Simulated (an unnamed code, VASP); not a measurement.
CdTe: VASP beside the unnamed code

Contents of INCAR:

```
SYSTEM = CdTe
PREC = Accurate ; ENCUT = 400
EDIFF = 1E-6 ; ISMEAR = 0
SIGMA = 0.05 ; LREAL = .False.
LASPH = .True. ; NELM = 120
ALGO = Normal ; ISIF = 2
LWAVE = .False. ; LCHARG = .True.
LDIPOL = .True. ; IDIPOL = 3
DIPOL = 0.5 0.5 0.390 ; GGA = PE
IVDW = 12 ; LELF = .True.
LVHAR = .True. ; LVACPOTAV = .True.
NBANDS = 26 ; GGA_COMPAT = .False.
NELMDL = -8
```

The input KPOINTS:

```
Automatic mesh
0
Gamma
  6 6 1
  0 0 0
```

File POSCAR:

```
CdTe
1.0
    4.6795476115      0.0000000000      0.0000000000
   -2.3397738057      4.0526071098      0.0000000000
    0.0000000000      0.0000000000     18.5598975116
Cd Te
2 2
Direct
    0.3333333333      0.6666666667      0.2710116666
    0.2222222222      1.6666666667      0.5366353723
    0.6666666667      0.3333333333      0.2424582354
    0.5555555556      1.3333333333      0.5080819412
```

Input for the unnamed code:

```yaml
crystal:
  lattice:
    - [4.6795460501, 0.0, 0.0]
    - [-2.339773025, 4.0526057576, 0.0]
    - [0.0, 0.0, 18.5599064158]
  atoms:
    - { symbol: Cd, position: [0.3333333333, 0.6666666667, 0.2710117764] }
    - { symbol: Te, position: [0.6666666667, 0.3333333333, 0.2424581191] }
    - { symbol: Cd, position: [0.2222222222, 1.6666666667, 0.5366355946] }
    - { symbol: Te, position: [0.5555555556, 1.3333333333, 0.5080819373] }
basis:
  ecutwfc: 420
kpoints:
  mp_grid: { grid: [6, 6, 1] }
hamiltonian:
  xc: pbe
  pseudopotentials: { kind: paw, paw: { folder: soft_1 } }
  dispersion: d3bj
scf:
  occupations: { method: gaussian, width: 0.05 }
output:
  forces: true
  eigenvalues: true
efield:
  axis: 3
  dipole_correction: true
  ramp_width: 0.04
```

Alike in both runs: task single point; functional PBE; dispersion D3(BJ); k mesh 6 × 6 × 1; occupations gaussian, width 0.05 eV; no spin polarisation.

|  | VASP | unnamed code |
| --- | --- | --- |
| version | VASP 6.6.1 | unnamed code |
| potentials or method | VASP PAW PBE potentials, release 64 (Cd, Te) | scalar-relativistic, plane waves, PAW |
| plane-wave cutoff (eV) | 400 | 420 |
| valence electrons in the cell | 36 | 72 |

VASP gave:

| Property | Result |
| --- | --- |
| gap on the k mesh at the Fermi level (eV) | 0.57 |
| least direct gap on the mesh (eV) | 0.57 |
| rms of the force components (eV/Å) | 0.031 |

Question: Estimate the unnamed code's values.

Answer: gap on the k mesh at the Fermi level (eV): 0.58; least direct gap on the mesh (eV): 0.58; rms of the force components (eV/Å): 0.028.

VASP's potentials hold 36 valence electrons a cell and the unnamed code's 72, so a difference there can come from the potentials and not from the codes.

Neither program's run includes spin-orbit coupling.

Time and hardware:

|  | VASP | unnamed code |
| --- | --- | --- |
| wall time | not given | 26 s |
| run on | 1 core | 1 thread |
| processor | AMD EPYC 7R13 | Arm Neoverse V2 |
| launch command | `mpirun -np 1 vasp_std > vasp.out` | `dft run input.yaml --threads 1 --pin off --max-ram 3072MiB --backend cpu --events-out ev --progress --plain --runs-dir out` |

Each run was timed once on a shared host, so it is rough. A run may also have computed things that aren't shown. The unnamed code was a development build. These times show the scale of the cost.
